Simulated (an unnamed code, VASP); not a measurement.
**Ba2TeS: VASP beside the unnamed code**

```
S Ba Te
1.0
     4.74731    0.00000    0.00000
     0.00000    4.74731    0.00000
     0.00000    0.00000    6.72036
S Ba Te
1 2 1
Direct
  0.00000 0.00000 0.00000
  0.00000 0.00000 0.50000
  0.50000 0.50000 0.00000
  0.50000 0.50000 0.50000
```

Alike in both runs: task single point; functional PBE; k mesh 4 × 4 × 4; no spin polarisation.

|  | VASP | unnamed code |
| --- | --- | --- |
| version | VASP 6.6.1 | unnamed code |
| potentials or method | VASP PAW PBE potentials, release 64 (S, Ba_sv, Te) | plane waves, PAW |
| plane-wave cutoff (eV) | 520 | 420 |
| occupations | gaussian, width 0.01 eV | fixed |
| valence electrons in the cell | 32 | 42 |

```csv
,VASP,unnamed code,unnamed code less VASP
gap on the k mesh at the Fermi level (eV),1.63,1.73,+0.097
pressure (GPa),1.5,1.1,-0.44
```

VASP's potentials hold 32 valence electrons a cell and the unnamed code's 42, so a difference there can come from the potentials and not from the codes.

Spin-orbit coupling is off throughout.

Run times:

|  | VASP | unnamed code |
| --- | --- | --- |
| wall time | not given | 3.9 s |
| run on | 1 core | 2 threads |
| processor | Intel Xeon 8259CL | Arm Neoverse N1 |
| launch command | `mpirun -np 1 vasp_std > vasp.out` | `dft run input.yaml --threads 2 --pin off --max-ram 2764MiB --backend cpu --events-out ev --progress --plain --runs-dir out` |

Each run was timed once on a host shared with other jobs, which can slow it. A time includes anything else that the run computed. The unnamed code was a development build.
